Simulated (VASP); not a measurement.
Set up this calculation in VASP 6.6.1, as the native input.

```yaml
Task: single point
Functional: PBEsol
Potentials_or_basis: VASP PAW PBE potentials, release 64 (Mo_sv, S)
Cutoff: 520 eV
k_mesh: 12 × 12 × 1
Occupations: gaussian, width 0.05 eV
Spin: no spin polarisation
Dipole_correction: no
Further_INCAR_settings: ALGO = Normal; EDIFF = 1e-06; NBANDS = 49
```

The structure of MoS2 lies in POSCAR:

```
MoS2
1.0
    3.1407285108      0.0000000000      0.0000000000
   -1.5703642554      2.7199506767      0.0000000000
    0.0000000000      0.0000000000     28.0139064959
Mo S
3 6
Direct
    0.6666666667      0.3333333333      0.0000000000
    0.3333333333      0.6666666667      0.7755311770
    0.3333333333      0.6666666667      0.2244688230
    0.3333333333      0.6666666667      0.0503064171
    0.6666666667      0.3333333333      0.8258424024
    0.6666666667      0.3333333333      0.2747297624
    0.3333333333      0.6666666667      0.9389846159
    0.6666666667      0.3333333333      0.7145612706
    0.6666666667      0.3333333333      0.1634486306
```

This cell differs from its parent crystal: all S atoms moved +0.150 Å, as atom 4 towards its neighbour atom 7 (S) at 3.119 Å.

These files were run (other wordings do the same):

INCAR

```
SYSTEM = MoS2
PREC     = Accurate       ! precision mode
ENCUT    = 520            ! plane-wave cutoff, eV
EDIFF    = 1E-6           ! SCF threshold, eV
ISMEAR   = 0              ! smearing method
SIGMA    = 0.05           ! smearing width, eV
LREAL    = .False.        ! projectors in reciprocal space
LASPH    = .True.         ! aspherical terms in the spheres
NELM     = 60             ! most SCF steps
ALGO     = Normal         ! electronic algorithm
ISIF     = 2              ! what is computed and relaxed
LWAVE    = .False.        ! write WAVECAR
LCHARG   = .True.         ! write CHGCAR
GGA      = PS             ! functional
LELF     = .True.         ! ELF
LVHAR    = .True.       
NBANDS   = 49             ! bands
```

KPOINTS

```
regular mesh
0
Gamma
  12 12 1
  0 0 0
```

Potentials or basis: VASP PAW PBE potentials, release 64 (Mo_sv, S).

Launch:

```console
$ cat potpaw_PBE.64/Mo_sv/POTCAR potpaw_PBE.64/S/POTCAR > POTCAR
$ mpirun -np 1 vasp_std > vasp.out
```

It gave:

```
Largest force          : 4.628 eV/Å
Band gap on the k mesh : 0.64 eV (least direct gap 1.36 eV)
```

Caveat: the cell differs from its parent crystal (all S atoms moved +0.150 Å, as atom 4 towards its neighbour atom 7 (S) at 3.119 Å); there is no dipole correction, which matters where the two faces differ; the PAW data sets were made with another functional, which shifts forces and pressure a little.

Run time: 7.2 min on 1 thread of Intel(R) Xeon(R) Platinum 8124M CPU @ 3.00GHz (Skylake/Cascade Lake), with other jobs on the host, peak memory 0.43 GiB.
